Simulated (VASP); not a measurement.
A run of VASP 6.6.1 is set up as follows.

The input INCAR:

```
SYSTEM = GaSe2
PREC     = Accurate       ! precision mode
ENCUT    = 500            ! plane-wave cutoff, eV
EDIFF    = 1E-7           ! SCF threshold, eV
ISMEAR   = 0              ! smearing method
SIGMA    = 0.1            ! smearing width, eV
LREAL    = .False.        ! projectors in reciprocal space
LASPH    = .True.         ! aspherical terms in the spheres
NELM     = 120            ! most SCF steps
ALGO     = Normal         ! electronic algorithm
ISIF     = 3              ! what is computed and relaxed
LWAVE    = .False.        ! write WAVECAR
LCHARG   = .False.        ! write CHGCAR
GGA      = PE             ! functional
IBRION   = 2              ! ionic algorithm
NSW      = 90             ! ionic steps
EDIFFG   = -0.04          ! ionic threshold
GGA_COMPAT= .False.      
NELMIN   = 4
```

Contents of KPOINTS:

```
regular mesh
0
Gamma
  4 4 4
  0 0 0
```

The input POSCAR:

```
GaSe2
1.0
    0.0000000000      3.6344939200      3.6344939200
    3.6344939200      0.0000000000      3.6344939200
    3.6344939200      3.6344939200      0.0000000000
Ga Se
1 2
Direct
    0.0000000000      0.0000000000      0.0000000000
    0.7500000000      0.7500000000      0.7500000000
    0.2500000000      0.2500000000      0.2500000000
```

Potentials or basis: VASP PAW PBE potentials, release 64 (Ga_d, Se).

Run with:

```bash
$ cat potpaw_PBE.64/Ga_d/POTCAR potpaw_PBE.64/Se/POTCAR > POTCAR
$ mpirun -np 1 vasp_std > vasp.out
```

**Question.** Estimate the band gap on the k mesh.

**Answer.** Zero (an odd number of electrons rules out a gap without spin polarisation).

**Question.** Estimate the relaxed volume.

**Answer.** 22.94 Å³/atom.

**Question.** Estimate the space group after relaxing (to 0.1 Å).

**Answer.** Fm-3m (No. 225).

The path:
```tsv
step	energy change (eV)	largest force (eV/Å)	pressure (GPa)	volume (Å³)
1	0.0000	0.0000	-7.98	96.02
2	-0.8774	0.0000	-4.21	75.53
3	-0.9713	0.0000	-0.54	69.58
4	-0.9724	0.0000	0.05	68.81
```

Caveat: the k points lie up to 0.42 Å⁻¹ apart in the final cell, too coarse for converged energies and pressures of a metal; the volume moved by over 15 % at a fixed basis, so the end points are rough; an odd number of electrons without spin polarisation forces a metal; a magnetic or distorted state may lie lower.

Time and hardware: the PBE cell relaxation behind this (3 atoms in its input) took 93 s of wall time on one MPI rank of Intel Xeon 8481C. The host was shared with other jobs, which can slow a run.
